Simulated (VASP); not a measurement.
Wanted: the native input for a VASP 6.6.1 run.

* Task: relaxation of cell and atoms
* Functional: r2SCAN
* Potentials or basis: VASP PAW PBE potentials, release 64 (Pb_d)
* Cutoff: 600 eV
* k mesh: 20 × 20 × 20
* Occupations: fermi-dirac, width 0.05 eV
* Spin: no spin polarisation
* Target pressure: 1 GPa
* Dipole correction: no
* Further INCAR settings: ALGO = Normal; EDIFF = 1e-06; IBRION = 2; EDIFFG = -0.002; NSW = 100; ISIF = 3

Crystal: Pb.

```xyz
1
Lattice="0.0000 2.4969 2.4969 2.4969 0.0000 2.4969 2.4969 2.4969 0.0000" Properties=species:S:1:pos:R:3 pbc="T T T"
Pb    0.0000    0.0000    0.0000
```

One way to write it, as run:

POSCAR

```
Pb
1.0
    0.0000000000      2.4968883409      2.4968883409
    2.4968883409      0.0000000000      2.4968883409
    2.4968883409      2.4968883409      0.0000000000
Pb
1
Direct
    0.0000000000      0.0000000000      0.0000000000
```

INCAR.step1

```
SYSTEM = Pb
PREC = Accurate
ENCUT = 600
ISMEAR = -1
SIGMA = 0.05
LREAL = .FALSE.
LASPH = .TRUE.
NELM = 100
GGA = PE
ALGO = Normal
EDIFF = 1E-4
LWAVE = .TRUE.
LCHARG = .FALSE.
```

INCAR.step2

```
SYSTEM = Pb
PREC = Accurate
ENCUT = 600
EDIFF = 1E-6
ISMEAR = -1
SIGMA = 0.05
LREAL = .FALSE.
LASPH = .TRUE.
NELM = 100
ALGO = Normal
ISIF = 3
LWAVE = .FALSE.
LCHARG = .FALSE.
METAGGA = R2SCAN
LMIXTAU = .TRUE.
IBRION = 2
NSW = 100
EDIFFG = -0.002
PSTRESS = 10.0
ISTART = 1
```

KPOINTS

```
regular mesh
0
G
  20 20 20
  0 0 0
```

Potentials or basis: VASP PAW PBE potentials, release 64 (Pb_d).

Launch:

```console
$ cat potpaw_PBE.64/Pb_d/POTCAR > POTCAR
$ cp INCAR.step1 INCAR
$ mpirun -np 1 vasp_std > vasp.out
$ cp INCAR.step2 INCAR
$ mpirun -np 1 vasp_std > vasp.out
```

Results of the run:

The relaxed volume is 30.51 Å³/atom, the relaxed cell is a = 3.507 Å, b = 3.507 Å, c = 3.507 Å, α = 60.00°, β = 60.00°, γ = 60.00° and the space group after relaxing (to 0.1 Å) is Fm-3m (No. 225). The energy change on relaxing (the run minimises the enthalpy) is +2.0 meV/atom. The ionic steps are 3 and the pressure after relaxing is 1.0 GPa. The band gap on the k mesh is zero (bands 7 and 8 overlap by 9.37 eV).

Caveat: the cell is relaxed towards a set pressure, so the run minimises the enthalpy, not the energy; the PAW data sets were made with another functional, which shifts forces and pressure a little; spin-orbit coupling is left out, which moves the levels of the heavy elements.

It took 6.5 min on 1 thread of Intel(R) Xeon(R) 6975P-C (Granite Rapids), on a shared host, peak memory 0.25 GiB.
